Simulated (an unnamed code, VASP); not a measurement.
**Si in VASP and in the unnamed code**

```
CELL_PARAMETERS angstrom
0.00000 5.43000 5.43000
5.43000 0.00000 5.43000
5.43000 5.43000 0.00000
ATOMIC_POSITIONS crystal
Si 0.00068 0.00085 0.99973
Si 0.12513 0.12515 0.12466
Si 0.00053 0.00060 0.49847
Si 0.12204 0.12221 0.62765
Si 0.00100 0.49876 0.99965
Si 0.12218 0.62836 0.12121
Si 0.99475 0.50201 0.50131
Si 0.12233 0.62812 0.62753
Si 0.49877 0.00107 0.99966
Si 0.62824 0.12239 0.12123
Si 0.50181 0.99514 0.50126
Si 0.62811 0.12241 0.62755
Si 0.50232 0.50250 0.99327
Si 0.62860 0.62862 0.12108
Si 0.50226 0.50230 0.50127
Si 0.62540 0.62579 0.62398
Si 0.37550 0.37585 0.37366
```

Alike in both runs: functional LDA; k mesh 2 × 2 × 2; occupations gaussian, width 0.02 eV; no spin polarisation.

The unnamed code relaxed the structure, and its values are those at the end. VASP's run is a single point on that final structure, the one shown.

|  | VASP | unnamed code |
| --- | --- | --- |
| version | VASP 6.6.1 | unnamed code |
| potentials or method | VASP PAW LDA potentials, release 64 (Si), cutoff 520 eV | scalar-relativistic, plane waves, PAW |
| valence electrons in the cell | 68 | 68 |

```tsv
	VASP	unnamed code	unnamed code less VASP
rms of the force components (eV/Å)	0.008	0.007	-0.0004
```

LDA's correlation is that of Perdew and Zunger in VASP and of Perdew and Wang (1992) in the unnamed code.

The k mesh is coarse, so the values compare programs but aren't converged.

Cost of the runs:

|  | VASP | unnamed code |
| --- | --- | --- |
| wall time | not given | 17 s |
| run on | 1 core | 1 thread |
| processor | Intel Xeon Platinum 8375C (Ice Lake) | Arm Neoverse V1 |
| launch command | `mpirun -np 1 vasp_std > vasp.out` | `dft run input.yaml --threads 1 --pin off --max-ram 3072MiB --backend cpu --events-out ev --progress --plain --runs-dir out` |

Each time is that of a single run on a shared host, so it is rough. The unnamed code's time covers its whole relaxation, of 4 steps. The unnamed code was a development build. These times show the scale of the cost.
